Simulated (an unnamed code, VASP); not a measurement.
# One calculation of Ag, two programs

```
Ag
1.0
     0.00000    2.07428    2.07428
     2.07428    0.00000    2.07428
     2.07428    2.07428    0.00000
Ag
1
Direct
  0.00000 0.00000 0.00000
```

Alike in both runs: task single point; functional r2SCANh; k mesh 9 × 9 × 9; occupations fermi-dirac, width 0.05 eV; no spin polarisation.

|  | VASP | unnamed code |
| --- | --- | --- |
| version | VASP 6.6.1 | unnamed code |
| potentials or method | VASP PAW PBE potentials, release 64 (Ag) | plane-wave PAW DFT |
| plane-wave cutoff (eV) | 440 | 500 |
| valence electrons in the cell | 11 | 19 |

|  | VASP | unnamed code | unnamed code less VASP |
| --- | --- | --- | --- |
| pressure (GPa) | -2.9 | -2.9 | -0.08 |

VASP's potentials were made for PBE, not for r2SCANh. VASP's potentials hold 11 valence electrons a cell and the unnamed code's 19, so a difference there can come from the potentials and not from the codes. The unnamed code's warnings: filled band counts differ across k points, stress exchange threshold loose, stress scf threshold loose.

Cost of the runs:

- unnamed code: 35 s of wall time on 1 NVIDIA H100 GPU, with 2 threads of an AMD EPYC 7R13 (Zen 3).

Each time is that of a single run on a host shared with other jobs, which can slow it. A run may also have computed things that aren't shown. The unnamed code was a development build. These times show the scale of the cost.
